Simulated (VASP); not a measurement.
Runs of VASP 6.6.1 on BeZn4O. The structure is that of space group F-43m (No. 216), or close to it. The cells are those of the table. 

```csv
cell,gap on the mesh (eV),pressure (GPa),largest force (eV/Å)
"a = 4.917 Å, angles 60.0°, 6 atoms",none,1.1,0.01
"a = 5.649 Å, angles 60.0°, 6 atoms",none,-0.3,0.01
"a = 4.928 Å, angles 60.0°, 6 atoms",none,(a),-
"a = 4.919 Å, angles 60.0°, 6 atoms",none,0.9,0.01
```

Alike in all rows: task single point; level PBE; potentials or basis VASP PAW PBE potentials, release 64 (Be, Zn, O); no spin polarisation; k mesh 4 × 4 × 4; cutoff (eV) 600; smearing gaussian 0.2 eV.

**Question.** Fill in the values left out.

**Answer.** (a) 0.5.

Caveats: some runs use coarse meshes.

A gap of «none» marks levels without a gap at the run's occupations.

Time and hardware: 4 timed runs behind this (PBE single point; inputs of 6 atoms) took 25 to 41 s of wall time each, on one MPI rank of AMD EPYC 9R45 (Zen 5). Launch command: `mpirun -np 1 vasp_std > vasp.out`. The hosts were shared, so the times are rough.
